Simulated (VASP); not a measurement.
Write the native input for VASP 6.6.1 that does the following.

* Task: single point
* Functional: PBE
* Potentials or basis: VASP PAW PBE potentials, release 64 (Co, Al)
* Cutoff: 600 eV
* k mesh: 14 × 14 × 14
* Occupations: gaussian, width 0.1 eV
* Spin: no spin polarisation
* Dipole correction: no
* Further INCAR settings: ALGO = Normal; EDIFF = 1e-06; NBANDS = 13

The structure of AlCo lies in POSCAR:

```
AlCo
1.0
    2.8517131177      0.0000000000      0.0000000000
    0.0000000000      2.8517131177      0.0000000000
    0.0000000000      0.0000000000      2.8517131177
Co Al
1 1
Direct
    0.0000000000      0.0000000000      0.0000000000
    0.5000000000      0.5000000000      0.5000000000
```

These files were run (other wordings do the same):

INCAR

```
ALGO = Normal
EDIFF = 1E-6
ENCUT = 600
GGA = PE
GGA_COMPAT = F
ISIF = 2
ISMEAR = 0
LASPH = T
LCHARG = F
LREAL = F
LWAVE = F
NBANDS = 13
NELM = 120
PREC = Accurate
SIGMA = 0.1
```

KPOINTS

```
k-points
0
Gamma
  14 14 14
```

Potentials or basis: VASP PAW PBE potentials, release 64 (Co, Al).

Command:

```console
$ cat potpaw_PBE.64/Co/POTCAR potpaw_PBE.64/Al/POTCAR > POTCAR
$ mpirun -np 1 vasp_std > vasp.out
```

It gave:

* Pressure: 0.0 GPa
* Band gap on the k mesh: zero (bands 6 and 7 overlap by 2.63 eV)

Caveat: the run has no spin polarisation.

It took 24 s on 1 thread of Intel Xeon 8481C, with other jobs on the host, peak memory 0.17 GiB.
